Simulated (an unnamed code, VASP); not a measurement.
Cl in VASP and in the unnamed code

The input INCAR:

```
PREC     = Accurate       # precision mode
ENCUT    = 600            # plane-wave cutoff, eV
EDIFF    = 1E-6           # SCF threshold, eV
ISMEAR   = 0              # smearing method
SIGMA    = 0.02           # smearing width, eV
LREAL    = F              # projectors in reciprocal space
LASPH    = T              # aspherical terms in the spheres
NELM     = 80             # most SCF steps
ALGO     = Normal         # electronic algorithm
ISIF     = 3              # what is computed and relaxed
LWAVE    = F              # write WAVECAR
LCHARG   = F              # write CHGCAR
GGA      = PE             # functional
IBRION   = 2              # ionic algorithm
NSW      = 100            # ionic steps
EDIFFG   = -0.01          # ionic threshold
```

Contents of KPOINTS:

```
Automatic mesh
0
Gamma
  8 8 4
```

The input POSCAR:

```
Cl
1.0
    3.1200000000     -2.2400000000      0.0000000000
    3.1200000000      2.2400000000      0.0000000000
    0.0000000000      0.0000000000      8.2600000000
Cl
4
Direct
    0.1300000000      0.8700000000      0.1000000000
    0.6300000000      0.3700000000      0.4000000000
    0.8700000000      0.1300000000      0.9000000000
    0.3700000000      0.6300000000      0.6000000000
```

Input for the unnamed code:

```yaml
crystal:
  lattice:
    - [3.12, -2.24, 0.0]
    - [3.12, 2.24, 0.0]
    - [0.0, 0.0, 8.26]
  atoms:
    - { symbol: Cl, position: [0.13, 0.87, 0.1] }
    - { symbol: Cl, position: [0.63, 0.37, 0.4] }
    - { symbol: Cl, position: [0.87, 0.13, 0.9] }
    - { symbol: Cl, position: [0.37, 0.63, 0.6] }
basis:
  ecutwfc: 420
kpoints:
  mp_grid: { grid: [8, 8, 4] }
hamiltonian:
  xc: pbe
scf:
  occupations: { method: gaussian, width: 0.02 }
output:
  forces: true
  stress: true
  eigenvalues: true
relax:
  adjacent_minimum: "off"
  f_tol: 0.01
  max_steps: 80
  cell: { stress_tol: 0.05 }
```

Alike in both runs: task relaxation of cell and atoms; functional PBE; k mesh 8 × 8 × 4; occupations gaussian, width 0.02 eV; no spin polarisation.

```csv
,VASP,unnamed code
version,VASP 6.6.1,unnamed code
potentials or method,"VASP PAW PBE potentials, release 64 (Cl), cutoff 600 eV","scalar-relativistic, plane waves, PAW"
valence electrons in the cell,28,28
```

VASP gave:

```
gap on the k mesh at the Fermi level, each at its own relaxed structure (eV) : 2.47
relaxed volume (Å³/atom)                                                     : 34.30
relaxed length of the cell vector where the two differ most in proportion (Å)              : 4.363
```

Estimate the unnamed code's values.

gap on the k mesh at the Fermi level, each at its own relaxed structure (eV): 2.30; relaxed volume (Å³/atom): 35.38; relaxed length of the cell vector where the two differ most in proportion (Å): 4.498.

Noted on VASP's run: the volume moved by over 15 %.
